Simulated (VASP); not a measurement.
Input of a VASP 6.6.1 run:

INCAR

```
SYSTEM = Zr3AlN4
PREC = Accurate
ENCUT = 600
EDIFF = 1E-6
ISMEAR = 0
SIGMA = 0.15
LREAL = .False.
LASPH = .True.
NELM = 120
ALGO = Normal
ISIF = 2
LWAVE = .False.
LCHARG = .False.
GGA = PE
NBANDS = 40
GGA_COMPAT = .False.
```

KPOINTS

```
Automatic mesh
0
Gamma
  3 3 3
  0 0 0
```

The input POSCAR:

```
Zr3AlN4
1.0
    3.1287932631     -5.9567947573      0.0000000000
    3.1287932631      5.9567947573      0.0000000000
    0.0000000000      0.0000000000      3.4384519648
Zr Al N
3 1 4
Direct
    0.2323621498      0.7676378502      0.0000000000
    0.7676378502      0.2323621498      0.0000000000
    0.5000000000      0.5000000000      0.0000000000
    0.0000000000      0.0000000000      0.5000000000
    0.3900261648      0.1361087743      0.0000000000
    0.8638912257      0.6099738352      0.0000000000
    0.1361087743      0.3900261648      0.0000000000
    0.6099738352      0.8638912257      0.0000000000
```

Potentials or basis: VASP PAW PBE potentials, release 64 (Zr_sv, Al, N).

Launch:

```console
$ cat potpaw_PBE.64/Zr_sv/POTCAR potpaw_PBE.64/Al/POTCAR potpaw_PBE.64/N/POTCAR > POTCAR
$ mpirun -np 1 vasp_std > vasp.out
```

**Question.** What does it give for the largest force?

**Answer.** 0.022 eV/Å.

**Question.** What does it give for the pressure?

**Answer.** 0.0 GPa.

**Question.** What does it give for the band gap on the k mesh?

**Answer.** Zero (an odd number of electrons rules out a gap without spin polarisation).

Stress tensor (GPa, compression positive):
```
-0.10  0.00  0.00
 0.00  0.23  0.00
 0.00  0.00 -0.09
```

Caveat: the k points lie up to 0.61 Å⁻¹ apart, too coarse for converged energies and pressures of a metal; an odd number of electrons without spin polarisation forces a metal; a magnetic or distorted state may lie lower.

Timing: the PBE single point behind this (8 atoms in its input) needed 1.7 min of wall time on one MPI rank of Intel Xeon (Emerald Rapids). The host was shared with other jobs, which can slow a run.
